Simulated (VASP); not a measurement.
# Al (P-1) in VASP: notebook, part 2 of 2

VASP 6.6.1. The steps go on from the part before.

### Step 3. Single point, PBE (the part above a cut slid along it)

Contents of INCAR:

```
SYSTEM = Al
PREC     = Accurate       ! precision mode
ENCUT    = 520            ! plane-wave cutoff, eV
EDIFF    = 1E-6           ! SCF threshold, eV
ISMEAR   = 0              ! smearing method
SIGMA    = 0.15           ! smearing width, eV
LREAL    = .FALSE.        ! projectors in reciprocal space
LASPH    = .TRUE.         ! aspherical terms in the spheres
NELM     = 100            ! most SCF steps
ALGO     = Fast           ! electronic algorithm
ISIF     = 2              ! what is computed and relaxed
LWAVE    = .FALSE.        ! write WAVECAR
LCHARG   = .TRUE.         ! write CHGCAR
GGA      = PE             ! functional
LELF     = .TRUE.         ! ELF
LVHAR    = .TRUE.       
NBANDS   = 14             ! bands
```

Contents of KPOINTS:

```
Automatic mesh
0
G
  16 16 5
  0 0 0
```

Contents of POSCAR:

```
Al
1.0
   -1.6174623135      1.6174623135     -1.6174623135
   -1.6174623135     -1.6174623135      1.6174623135
   -1.2939698508      5.8228643288      7.1168341796
Al
4
Direct
   -0.1750000000     -0.5250000000      0.8750000000
    0.4750000000      0.4250000000      0.1250000000
   -0.0750000000     -0.2250000000      0.3750000000
    0.3750000000      0.1250000000      0.6250000000
```

Potentials or basis: VASP PAW PBE potentials, release 64 (Al).

Launch:

```bash
cat potpaw_PBE.64/Al/POTCAR > POTCAR
mpirun -np 1 vasp_std > vasp.out
```

OUTCAR:

```text
SYSTEM = Al
   PREC = Accurate
   ENCUT = 520
   EDIFF = 1E-6
   ISMEAR = 0
   LREAL = .FALSE.
   LASPH = .TRUE.
   NELM = 100
   ISIF = 2
   GGA = PE

 ion  position               nearest neighbor table
   1  0.825  0.475  0.875-   2 2.48   4 2.80   4 2.80   2 2.96   4 3.23   4 3.23   2 3.30
   2  0.475  0.425  0.125-   1 2.48   3 2.80   3 2.80   1 2.96   3 3.23   3 3.23   1 3.30
   3  0.925  0.775  0.375-   4 2.80   2 2.80   2 2.80   4 2.80   2 3.23   4 3.23   4 3.23   2 3.23

   4  0.375  0.125  0.625-   3 2.80   1 2.80   3 2.80   1 2.80   1 3.23   3 3.23   3 3.23   1 3.23

  LATTYP: Found a triclinic cell.
 ALAT       =     2.8015269063
 B/A-ratio  =     4.9786209604
 C/A-ratio  =     1.1547005384
 COS(alpha) =     0.0231931804
 COS(beta)  =     0.5773502692
 COS(gamma) =     0.6293576792

  Lattice vectors:

 A1 = (   1.6174623135,   1.6174623135,  -1.6174623135)
 A2 = (   0.3234924627,  13.9101758963,  -0.9704773879)
 A3 = (   3.2349246270,   0.0000000000,   0.0000000000)

Analysis of symmetry for initial positions (statically):
=====================================================================
 Subroutine PRICEL returns:
 Original cell was already a primitive cell.

 Routine SETGRP: Setting up the symmetry group for a
 triclinic supercell.

 Subroutine GETGRP returns: Found  2 space group operations
 (whereof  1 operations were pure point group operations)
 out of a pool of  2 trial point group operations.

The static configuration has the point symmetry C_1 .
 The point group associated with its full space group is S_2 .

Analysis of symmetry for dynamics (positions and initial velocities):
=====================================================================
 Subroutine PRICEL returns:
 Original cell was already a primitive cell.

 Routine SETGRP: Setting up the symmetry group for a
 triclinic supercell.

 Subroutine GETGRP returns: Found  2 space group operations
 (whereof  1 operations were pure point group operations)
 out of a pool of  2 trial point group operations.

The dynamic configuration has the point symmetry C_1 .
 The point group associated with its full space group is S_2 .

 Subroutine INISYM returns: Found  2 space group operations
 (whereof  1 operations are pure point group operations),
 and found     1 'primitive' translations

----------------------------------------------------------------------------------------

                                     Primitive cell

  volume of cell :      67.7053

  direct lattice vectors                    reciprocal lattice vectors
    -1.617462313  1.617462313 -1.617462313    -0.309126213  0.139106796 -0.170019417
    -1.617462313 -1.617462313  1.617462313    -0.309126213 -0.200932039  0.108194175
    -1.293969851  5.822864329  7.116834180     0.000000000  0.077281553  0.077281553

  length of vectors
     2.801526906  2.801526906  9.285980600     0.379231221  0.384237790  0.109292621

  position of ions in fractional coordinates (direct lattice)
     0.825000000  0.475000000  0.875000000
     0.475000000  0.425000000  0.125000000
     0.925000000  0.775000000  0.375000000
     0.375000000  0.125000000  0.625000000

  ion indices of the primitive-cell ions
   primitive index   ion index
                 1           1
                 2           2
                 3           3
                 4           4

----------------------------------------------------------------------------------------

[... 59 lines left out ...]
 SYSTEM =  Al
   PREC   = accura    normal or accurate (medium, high low for compatibility)
   ISTART =      0    job   : 0-new  1-cont  2-samecut
   ICHARG =      2    charge: 1-file 2-atom 10-const
   ISPIN  =      1    spin polarized calculation?
   LNONCOLLINEAR =      F non collinear calculations
   LSORBIT =      F    spin-orbit coupling
   LASPH  =      T    aspherical Exc in radial PAW
   ENCUT  =  520.0 eV  38.22 Ry    6.18 a.u.   5.21  5.21 17.27*2*pi/ulx,y,z
   NELM   =    100;   NELMIN=  2; NELMDL= -5     # of ELM steps
   EDIFF  = 0.1E-05   stopping-criterion for ELM
   LREAL  =      F    real-space projection
   EDIFFG = 0.1E-04   stopping-criterion for IOM
   NSW    =      0    number of steps for IOM
   IBRION =     -1    ionic relax: 0-MD 1-quasi-New 2-CG
   NFREE  =      0    steps in history (QN), initial steepest desc. (CG)
   ISIF   =      2    stress and relaxation
   ISYM   =      2    0-nonsym 1-usesym 2-fastsym
   POTIM  = 0.5000    time-step for ionic-motion
   TEBEG  =    0.0;   TEEND  =   0.0 temperature during run
   PSTRESS=    0.0 pullay stress
   NELECT =      12.0000    total number of electrons
   NUPDOWN=      -1.0000    fix difference up-down
   EMIN   =  10.00;   EMAX   =-10.00  energy-range for DOS
   EFERMI =   0.00;   METHOD = LEGACY
   ISMEAR =     0;   SIGMA  =   0.15  broadening in eV -4-tet -1-fermi 0-gaus
   EFERMI_NEDOS =   21; number of points for ismear=-14 and -15
   IALGO  =     68    algorithm
   IMIX   =      4    mixing-type and parameters
     AMIX     =   0.40;   BMIX     =  1.00
     AMIX_MAG =   1.60;   BMIX_MAG =  1.00
  volume/ion in A,a.u.               =      16.93       114.22
  Fermi-wavevector in a.u.,A,eV,Ry     =   0.919590  1.737774 11.505718  0.845646
  Thomas-Fermi vector in A             =   2.044801
   LORBIT       =      0    0 simple, 1 ext, 2 COOP (PROOUT), +10 PAW based schemes
   GGA     = PE    functional components
   LHFCALC =     F    Hartree Fock is set to
   AEXX    =    0.0000 exact exchange contribution
   IVDW    =     0    specifies the selected vdW correction
   LEPSILON=     F    determine dielectric tensor
   LRPA    =     F    only Hartree local field effects (RPA)
 non-spin polarized calculation
 RMM-DIIS sequential band-by-band and
 Gauss-broadening in eV      SIGMA  =   0.15
  energy-cutoff  :      520.00
  volume of cell :       67.71
 maximum number of plane-waves:      1843
 NGX is ok and might be reduce to    24

 number of electron      12.0000000 magnetization

 Free energy of the ion-electron system (eV)
  ---------------------------------------------------
  ext. energy  EPLUGINS =         0.00000000
  ---------------------------------------------------
  free energy    TOTEN  =       -14.48578633 eV

  energy without entropy =      -14.46667345  energy(sigma->0) =      -14.47622989

 E-fermi :   7.6935     XC(G=0): -10.0987

 val. band max:        7.6914659332   @ k =   0.1875   0.2500   0.0000
 cond. band min:       7.6958505480   @ k =  -0.1250   0.4375   0.0000
 fundamental gap:      0.0043846149
 Fermi energy:         7.6935205659

 k-point     1 :       0.0000    0.0000    0.0000
  band No.  band energies     occupation
      1      -3.2316      2.00000
      2      -1.4786      2.00000
      3      -1.4686      2.00000
      4       3.4652      2.00000
      5       3.9043      2.00000
      6      11.7931      0.00000
      7      11.9692      0.00000
      8      15.9108      0.00000
      9      16.0415      0.00000
     10      16.6011      0.00000
     11      16.6039      0.00000
     12      17.6187      0.00000
     13      17.9819      0.00000
     14      18.2536      0.00000
[... 377 lines left out ...]
      1      -2.9277      2.00000
      2      -1.2177      2.00000
      3      -1.1292      2.00000
      4       3.7297      2.00000
      5       4.2177      2.00000
      6      11.9211      0.00000
      7      12.2825      0.00000
      8      13.0054      0.00000
      9      13.8549      0.00000
     10      15.1952      0.00000
     11      16.9828      0.00000
     12      17.1850      0.00000
     13      17.6162      0.00000
     14      18.0157      0.00000

 [... further k-points ...]

------------------------ aborting loop because EDIFF is reached ----------------------------------------

  FORCE on cell =-STRESS in cart. coord.  units (eV):
  Direction    XX          YY          ZZ          XY          YZ          ZX
  --------------------------------------------------------------------------------------
  -------------------------------------------------------------------------------------
  Total       -0.4187427      0.0945718      2.3189745      0.1480808      0.4674259      0.2008592
  in kB       -9.9091246      2.2379467     54.8762033      3.5041842     11.0611656      4.7531303
  external PRESSURE =      15.7350084 kB  Pullay stress =       0.0000000 kB

 VOLUME and BASIS-vectors are now :
 -----------------------------------------------------------------------------
  energy-cutoff  :      520.00
  volume of cell :       67.71
      direct lattice vectors                 reciprocal lattice vectors
    -1.617462313  1.617462313 -1.617462313    -0.309126213  0.139106796 -0.170019417
    -1.617462313 -1.617462313  1.617462313    -0.309126213 -0.200932039  0.108194175
    -1.293969851  5.822864329  7.116834180     0.000000000  0.077281553  0.077281553

 POSITION                                       TOTAL-FORCE (eV/Angst)
 -----------------------------------------------------------------------------------
     -3.23492      5.66112      5.66112        -0.129617     -0.223386     -0.937475
     -1.61746      0.80873      0.80873         0.129617      0.223386      0.937475
     -3.23492      2.42619      2.42619        -0.008599     -0.022799     -0.042640
     -1.61746      4.04366      4.04366         0.008599      0.022799      0.042640
 -----------------------------------------------------------------------------------
    total drift:                                0.000001     -0.000000      0.000000

  FREE ENERGIE OF THE ION-ELECTRON SYSTEM (eV)
  ---------------------------------------------------
  free  energy   TOTEN  =       -14.4857863327 eV

  energy  without entropy=      -14.4666734492  energy(sigma->0) =      -14.47622989
```

It took 13 min on 1 thread of Intel Xeon 8259CL, shared host; peak memory 0.53 GiB.

Results:

```
Free energy            : -14.4858 eV
Pressure               : 1.6 GPa
Largest force          : 0.972 eV/Å
Band gap on the k mesh : zero (bands 6 and 7 overlap by 6.52 eV)
```

Forces in eV/Å, atoms in the order of the input:
```
Al  -0.130 -0.223 -0.937
Al   0.130  0.223  0.937
Al  -0.009 -0.023 -0.043
Al   0.009  0.023  0.043
```

Stress tensor (GPa, compression positive):
```
-0.99  0.35  0.48
 0.35  0.22  1.11
 0.48  1.11  5.49
```

Caveat: the cell differs from its parent crystal (the part above a cut slid along it); the stress differs along the axes, from -1 to 5 GPa.

### Step 4. Single point, PBE (the part above a cut slid along it)

Contents of INCAR:

```
ALGO = Fast
EDIFF = 1E-6
ENCUT = 520
GGA = PE
ISIF = 2
ISMEAR = 0
LASPH = T
LCHARG = F
LREAL = F
LWAVE = F
NBANDS = 14
NELM = 80
PREC = Accurate
SIGMA = 0.15
```

Contents of KPOINTS:

```
k-points
0
Gamma
  16 16 5
```

Contents of POSCAR:

```
Al
1.0
   -1.6174623135      1.6174623135     -1.6174623135
   -1.6174623135     -1.6174623135      1.6174623135
   -0.3234924627      6.1463567915      6.7933417169
Al
4
Direct
    0.0000000000     -0.1750000000      0.8750000000
    0.5000000000      0.4750000000      0.1250000000
    0.0000000000     -0.0750000000      0.3750000000
    0.5000000000      0.3750000000      0.6250000000
```

Potentials or basis: VASP PAW PBE potentials, release 64 (Al).

Launch:

```bash
cat potpaw_PBE.64/Al/POTCAR > POTCAR
mpirun -np 1 vasp_std > vasp.out
```

OUTCAR:

```text
EDIFF = 1E-6
   ENCUT = 520
   GGA = PE
   ISIF = 2
   ISMEAR = 0
   LASPH = T
   LREAL = F
   NELM = 80
   PREC = Accurate

 ion  position               nearest neighbor table
   1  0.000  0.825  0.875-   2 2.67   4 2.80   4 2.80   2 2.95   2 3.03   4 3.23   4 3.23
   2  0.500  0.475  0.125-   1 2.67   3 2.80   3 2.80   1 2.95   1 3.03   3 3.23   3 3.23
   3  0.000  0.925  0.375-   2 2.80   4 2.80   4 2.80   2 2.80   2 3.23   4 3.23   4 3.23   2 3.23

   4  0.500  0.375  0.625-   3 2.80   1 2.80   3 2.80   1 2.80   1 3.23   3 3.23   3 3.23   1 3.23

  LATTYP: Found a triclinic cell.
 ALAT       =     2.8015269063
 B/A-ratio  =     1.0000000000
 C/A-ratio  =     3.2721043179
 COS(alpha) =     0.0203742486
 COS(beta)  =     0.0611227457
 COS(gamma) =     0.3333333333

  Lattice vectors:

 A1 = (  -1.6174623135,  -1.6174623135,   1.6174623135)
 A2 = (   1.6174623135,  -1.6174623135,   1.6174623135)
 A3 = (  -0.3234924627,   6.1463567915,   6.7933417169)

Analysis of symmetry for initial positions (statically):
[... 197 lines left out ...]
      8      15.7850      0.00000
      9      15.9864      0.00000
     10      16.9463      0.00000
     11      16.9910      0.00000
     12      17.3673      0.00000
     13      17.6775      0.00000
     14      17.8870      0.00000
[... 377 lines left out ...]
      1      -2.9173      2.00000
      2      -1.2061      2.00000
      3      -1.1184      2.00000
      4       3.7678      2.00000
      5       4.2188      2.00000
      6      12.0618      0.00000
      7      12.3237      0.00000
      8      12.9082      0.00000
      9      14.4245      0.00000
     10      14.4861      0.00000
     11      16.8042      0.00000
     12      17.6452      0.00000
     13      17.9432      0.00000
     14      18.3583      0.00000

 [... further k-points ...]

------------------------ aborting loop because EDIFF is reached ----------------------------------------

  FORCE on cell =-STRESS in cart. coord.  units (eV):
  Direction    XX          YY          ZZ          XY          YZ          ZX
  --------------------------------------------------------------------------------------
  -------------------------------------------------------------------------------------
  Total       -0.1293940     -0.0578410      0.5360377      0.2437055      0.0810072      0.2578508
  in kB       -3.0619790     -1.3687482     12.6847948      5.7670460      1.9169545      6.1017801
  external PRESSURE =       2.7513559 kB  Pullay stress =       0.0000000 kB

 VOLUME and BASIS-vectors are now :
 -----------------------------------------------------------------------------
  energy-cutoff  :      520.00
  volume of cell :       67.71
      direct lattice vectors                 reciprocal lattice vectors
    -1.617462313  1.617462313 -1.617462313    -0.309126213  0.154563107 -0.154563107
    -1.617462313 -1.617462313  1.617462313    -0.309126213 -0.170019417  0.139106796
    -0.323492463  6.146356791  6.793341717     0.000000000  0.077281553  0.077281553

 POSITION                                       TOTAL-FORCE (eV/Angst)
 -----------------------------------------------------------------------------------
     -1.61746      4.04366      7.27858        -0.230296     -0.010417     -0.186159
     -1.61746      0.80873      0.80873         0.230296      0.010417      0.186159
     -1.61746      0.80873      4.04366        -0.012750     -0.021991      0.003813
     -1.61746      4.04366      4.04366         0.012750      0.021991     -0.003813
 -----------------------------------------------------------------------------------
    total drift:                                0.000000      0.000000     -0.000001

  FREE ENERGIE OF THE ION-ELECTRON SYSTEM (eV)
  ---------------------------------------------------
  free  energy   TOTEN  =       -14.5999422817 eV

  energy  without entropy=      -14.5795704998  energy(sigma->0) =      -14.58975639
```

OSZICAR:

```text
N       E                     dE             d eps       ncg     rms          rms(c)
DAV:   1     0.560723804057E+01    0.56072E+01   -0.42172E+03 17976   0.679E+02
DAV:   2    -0.140434197152E+02   -0.19651E+02   -0.18144E+02 23458   0.849E+01
DAV:   3    -0.146894021599E+02   -0.64598E+00   -0.63799E+00 23404   0.127E+01
DAV:   4    -0.146939262913E+02   -0.45241E-02   -0.45228E-02 21554   0.133E+00
DAV:   5    -0.146939776657E+02   -0.51374E-04   -0.51374E-04 23422   0.147E-01    0.244E+00
RMM:   6    -0.146383831797E+02    0.55594E-01   -0.69477E-03 18045   0.462E-01    0.142E+00
RMM:   7    -0.146005743845E+02    0.37809E-01   -0.17147E-02 18778   0.708E-01    0.175E-01
RMM:   8    -0.146001125150E+02    0.46187E-03   -0.65122E-04 19743   0.165E-01    0.155E-01
RMM:   9    -0.145999561633E+02    0.15635E-03   -0.18758E-04 20369   0.787E-02    0.575E-02
RMM:  10    -0.145999411285E+02    0.15035E-04   -0.45982E-05 20639   0.423E-02    0.313E-02
RMM:  11    -0.145999432130E+02   -0.20846E-05   -0.10790E-05 21287   0.219E-02    0.196E-02
RMM:  12    -0.145999422817E+02    0.93138E-06   -0.27936E-06 18612   0.109E-02
   1 F= -.14599942E+02 E0= -.14589756E+02  d E =-.203718E-01
```

stdout:

```text
POSCAR found type information on POSCAR Al
 POSCAR found :  1 types and       4 ions
 scaLAPACK will be used
 LDA part: xc-table for (Slater+PW92), standard interpolation
 POSCAR, INCAR and KPOINTS ok, starting setup
 FFT: planning ... GRIDC
 FFT: planning ... GRID_SOFT
 FFT: planning ... GRID
 WAVECAR not read
 entering main loop
```

It took 12 min on 1 thread of Intel Xeon 8259CL, shared host; peak memory 0.54 GiB.

Results:

```
Free energy            : -14.5999 eV
Pressure               : 0.3 GPa
Largest force          : 0.296 eV/Å
Band gap on the k mesh : zero (bands 6 and 7 overlap by 6.58 eV)
```

Forces in eV/Å, atoms in the order of the input:
```
Al  -0.230 -0.010 -0.186
Al   0.230  0.010  0.186
Al  -0.013 -0.022  0.004
Al   0.013  0.022 -0.004
```

Caveat: the cell differs from its parent crystal (the part above a cut slid along it).

### Step 5. Summary

| cell | gap on the mesh (eV) | pressure (GPa) | largest force (eV/Å) |
| --- | --- | --- | --- |
| a = 2.802, b = 2.802, c = 9.218 Å, angles 83.0, 92.3, 109.5°, 4 atoms | none | 0.8 | 0.40 |
| a = 2.802, b = 2.802, c = 9.286 Å, angles 80.7, 90.0, 109.5°, 4 atoms | none | 1.6 | 0.97 |
| a = 2.802, b = 2.802, c = 9.167 Å, angles 86.5, 91.2, 109.5°, 4 atoms | none | 0.3 | 0.30 |

Alike in all rows: task single point; level PBE; potentials or basis VASP PAW PBE potentials, release 64 (Al); no spin polarisation; k mesh 16 × 16 × 5; cutoff (eV) 520; smearing gaussian 0.15 eV.

Caveats: the stress differs along the axes, from -1 to 5 GPa (at least some runs).

Total energies depend on the potentials used, so only differences within one code and one set of settings carry meaning.
